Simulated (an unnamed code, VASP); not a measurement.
## Two plane-wave programs on KF

File POSCAR:

```
KF
1.0
    0.0000000000      2.6544134050      2.6544134050
    2.6544134050      0.0000000000      2.6544134050
    2.6544134050      2.6544134050      0.0000000000
K F
1 1
Direct
    0.0000000000      0.0000000000      0.0000000000
    0.5000000000      0.5000000000      0.5000000000
```

File INCAR.step1:

```
SYSTEM = KF
  ALGO = Normal
  EDIFF = 1E-4
  ENCUT = 520
  GGA = PE
  ISMEAR = -1
  LASPH = .True.
  LCHARG = .False.
  LREAL = .False.
  LWAVE = .True.
  NBANDS = 15
  NELM = 80
  PREC = Accurate
  SIGMA = 0.02
```

INCAR.step2

```
SYSTEM = KF
  ALGO = Normal
  EDIFF = 1E-8
  ENCUT = 520
  ISIF = 2
  ISMEAR = -1
  ISTART = 1
  LASPH = .True.
  LCHARG = .False.
  LEFG = .True.
  LMIXTAU = .True.
  LREAL = .False.
  LWAVE = .False.
  METAGGA = R2SCAN
  NBANDS = 15
  NELM = 80
  PREC = Accurate
  SIGMA = 0.02
```

The input KPOINTS:

```
k-points
0
Gamma
  3 3 3
  0 0 0
```

Input for the unnamed code:

```yaml
crystal:
  lattice:
    - [0.0, 2.654413405, 2.654413405]
    - [2.654413405, 0.0, 2.654413405]
    - [2.654413405, 2.654413405, 0.0]
  atoms:
    - { symbol: K, position: [0.0, 0.0, 0.0] }
    - { symbol: F, position: [0.5, 0.5, 0.5] }
kpoints:
  mp_grid: { grid: [3, 3, 3] }
scf:
  occupations: { method: fermi_dirac, width: 0.02 }
hamiltonian:
  xc: r2scan
  pseudopotentials: { kind: paw }
output:
  forces: true
  stress: true
  eigenvalues: true
  efg: { contact_densities: true }
```

Alike in both runs: task electric field gradients; functional r2SCAN; k mesh 3 × 3 × 3; occupations fermi-dirac, width 0.02 eV; no spin polarisation.

|  | VASP | unnamed code |
| --- | --- | --- |
| version | VASP 6.6.1 | unnamed code |
| potentials or method | VASP PAW PBE potentials, release 64 (K_sv, F) | PAW with the unnamed code's default frozen-core files, scalar-relativistic |
| plane-wave cutoff (eV) | 520 | 500 |
| valence electrons in the cell | 16 | 16 |

|  | VASP | unnamed code | unnamed code less VASP |
| --- | --- | --- | --- |
| gap on the k mesh at the Fermi level (eV) | 6.93 | 6.93 | +0.001 |
| pressure (GPa) | 0.2 | 0.2 | +0.03 |

VASP's potentials were made for PBE, not for r2SCAN.

The k mesh is coarse, so the values compare programs but aren't converged.
